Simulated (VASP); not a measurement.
Write the native input for VASP 6.6.1 that does the following.

- Task: relaxation of cell and atoms
- Functional: PBEsol
- Potentials or basis: VASP PAW PBE potentials, release 64 (Be, Sb, Sn_d)
- Cutoff: 600 eV
- k mesh: 2 × 4 × 4
- Occupations: fermi-dirac, width 0.05 eV
- Spin: no spin polarisation
- Dipole correction: no
- Further INCAR settings: ALGO = Normal; EDIFF = 1e-07; IBRION = 2; EDIFFG = -0.01; NSW = 100; ISIF = 3

The structure of BeSnSb2 lies in POSCAR:

```
BeSnSb2
1.0
    8.6830411572     -0.0190638489     -0.0241848682
   -0.0095319244      4.3305032240     -0.0113825835
   -0.0169661842     -0.0159702345      6.0253109248
Be Sb Sn
2 4 2
Direct
    0.0028745768      0.0310813641     -0.0122476653
    0.5154005155     -0.0813913854     -0.0213936068
    0.0022826211      0.5333851938      0.2140966329
    0.2374504752     -0.0309882848      0.8316319040
    0.4888411034      0.4728123549      0.1896483579
    0.7396380776     -0.0309611198      0.7877733951
    0.2489169411      0.5003207273      0.4603707315
    0.7396594937      0.4534560012      0.5491802890
```

These files were run (other wordings do the same):

INCAR

```
PREC = Accurate ; ENCUT = 600
EDIFF = 1E-7 ; ISMEAR = -1
SIGMA = 0.05 ; LREAL = False
LASPH = True ; NELM = 100
ALGO = Normal ; ISIF = 3
LWAVE = False ; LCHARG = False
GGA = PS ; IBRION = 2
NSW = 100 ; EDIFFG = -0.01
```

KPOINTS

```
Automatic mesh
0
Gamma
  2 4 4
```

Potentials or basis: VASP PAW PBE potentials, release 64 (Be, Sb, Sn_d).

Command:

```sh
$ cat potpaw_PBE.64/Be/POTCAR potpaw_PBE.64/Sb/POTCAR potpaw_PBE.64/Sn_d/POTCAR > POTCAR
$ mpirun -np 1 vasp_std > vasp.out
```

It gave:

```json
{
  "Relaxed volume": "27.89 Å³/atom",
  "Relaxed cell": "a = 8.642 Å, b = 4.320 Å, c = 5.978 Å, α = 90.00°, β = 89.99°, γ = 90.01°",
  "Space group after relaxing (to 0.1 Å)": "P-4m2 (No. 115)",
  "Energy gained by relaxing": "238.0 meV/atom",
  "Ionic steps": "28",
  "Pressure after relaxing": "0.0 GPa",
  "Largest force after relaxing": "0.008 eV/Å",
  "Band gap on the k mesh": "zero (bands 26 and 27 overlap by 0.60 eV)"
}
```

Caveat: the k points lie up to 0.36 Å⁻¹ apart in the final cell, too coarse for converged energies and pressures of a metal; the PAW data sets were made with another functional, which shifts forces and pressure a little; spin-orbit coupling is left out, which moves the levels of the heavy elements.

It took 38 min on 1 thread of AMD EPYC 9R45 96-Core Processor (Zen 5) (shared host), peak memory 0.44 GiB.
